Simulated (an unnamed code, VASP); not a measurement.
# One calculation of Ca3CdF8, two programs

POSCAR

```
Ca3CdF8
1.0
    3.8394895840     -5.4268061171      0.0000000000
    3.8394895840      5.4268061171      0.0000000000
    0.0000000000      0.0000000000      3.8351427833
Ca F Cd
3 8 1
Direct
    0.0000000000      0.5000000000      0.0000000000
    0.5000000000      0.5000000000      0.5000000000
    0.5000000000      0.0000000000      0.0000000000
    0.3738459558      0.1242917425      0.5000000000
    0.1242917425      0.3738459558      0.5000000000
    0.8756615817      0.1243384183      0.0000000000
    0.6253653429      0.3746346571      0.0000000000
    0.3746346571      0.6253653429      0.0000000000
    0.1243384183      0.8756615817      0.0000000000
    0.8757082575      0.6261540442      0.5000000000
    0.6261540442      0.8757082575      0.5000000000
    0.0000000000      0.0000000000      0.5000000000
```

Contents of INCAR.step1:

```
SYSTEM = Ca3CdF8
PREC = Accurate ; ENCUT = 520
EDIFF = 1E-5 ; ISMEAR = 0
SIGMA = 0.01 ; LREAL = .False.
LASPH = .True. ; NELM = 80
ALGO = Normal ; ISIF = 2
LWAVE = .True. ; LCHARG = .False.
NBANDS = 61 ; GGA = PE
KPAR = 4
```

File INCAR.step2:

```
SYSTEM = Ca3CdF8
PREC = Accurate ; ENCUT = 520
EDIFF = 1E-6 ; ISMEAR = 0
SIGMA = 0.01 ; LREAL = .False.
LASPH = .True. ; NELM = 80
ALGO = Normal ; ISIF = 2
LWAVE = .False. ; LCHARG = .False.
GGA = PE ; LHFCALC = .True.
AEXX = 0.25 ; PRECFOCK = Fast
NBANDS = 61 ; ISTART = 1
KPAR = 4
```

KPOINTS

```
regular mesh
0
Gamma
  2 2 4
  0 0 0
```

Input for the unnamed code:

```yaml
crystal:
  lattice:
    - [3.839489584, -5.4268061171, 0.0]
    - [3.839489584, 5.4268061171, 0.0]
    - [0.0, 0.0, 3.8351427833]
  atoms:
    - { symbol: Ca, position: [0.0, 0.5, 0.0] }
    - { symbol: F, position: [0.3738459558, 0.1242917425, 0.5] }
    - { symbol: F, position: [0.1242917425, 0.3738459558, 0.5] }
    - { symbol: Ca, position: [0.5, 0.5, 0.5] }
    - { symbol: F, position: [0.8756615817, 0.1243384183, 0.0] }
    - { symbol: F, position: [0.6253653429, 0.3746346571, 0.0] }
    - { symbol: Cd, position: [0.0, 0.0, 0.5] }
    - { symbol: F, position: [0.3746346571, 0.6253653429, 0.0] }
    - { symbol: F, position: [0.1243384183, 0.8756615817, 0.0] }
    - { symbol: Ca, position: [0.5, 0.0, 0.0] }
    - { symbol: F, position: [0.8757082575, 0.6261540442, 0.5] }
    - { symbol: F, position: [0.6261540442, 0.8757082575, 0.5] }
kpoints:
  mp_grid: { grid: [2, 2, 4] }
  band_path:
    path:
      - [0.0, 0.0, 0.0]
      - [-0.5, 0.5, 0.0]
      - [-0.3751406437, 0.6248593563, 0.0]
      - [0.3751406437, 0.3751406437, 0.0]
      - [0.0, 0.0, 0.5]
      - [0.3751406437, 0.3751406437, 0.5]
      - [-0.3751406437, 0.6248593563, 0.5]
      - [-0.5, 0.5, 0.5]
      - [0.0, 0.5, 0.0]
      - [-0.125, 0.125, -0.5]
    npoints: 1
hamiltonian:
  xc: pbe0
scf:
  occupations: { method: fixed }
  n_extra_bands: 7
output:
  forces: true
  stress: true
  eigenvalues: true
```

Alike in both runs: task single point; functional PBE0; k mesh 2 × 2 × 4; no spin polarisation.

```csv
,VASP,unnamed code
version,VASP 6.6.1,unnamed code
potentials or method,"VASP PAW PBE potentials, release 64 (Ca_sv, F, Cd)","plane waves, PAW"
plane-wave cutoff (eV),520,420
occupations,"gaussian, width 0.01 eV",fixed
valence electrons in the cell,98,106
```

The unnamed code gave:

* gap on the k mesh at the Fermi level (eV): 8.21
* pressure (GPa): 1.3
* rms of the force components (eV/Å): 0.004

What did VASP give for the same quantities?

gap on the k mesh at the Fermi level (eV): 8.19; pressure (GPa): 1.7; rms of the force components (eV/Å): 0.010.

VASP's potentials hold 98 valence electrons a cell and the unnamed code's 106, so a difference there can come from the potentials and not from the codes. The unnamed code's warnings: stress exchange threshold loose, stress scf threshold loose.

The k mesh is coarse, so the values compare programs but aren't converged.

Time and hardware:

- unnamed code: 34 s of wall time on 1 NVIDIA H100 GPU, with 2 threads of an AMD EPYC 7R13 (Zen 3).

Each run was timed once on a host shared with other jobs, which can slow it. A time includes anything else that the run computed. The unnamed code was a development build.
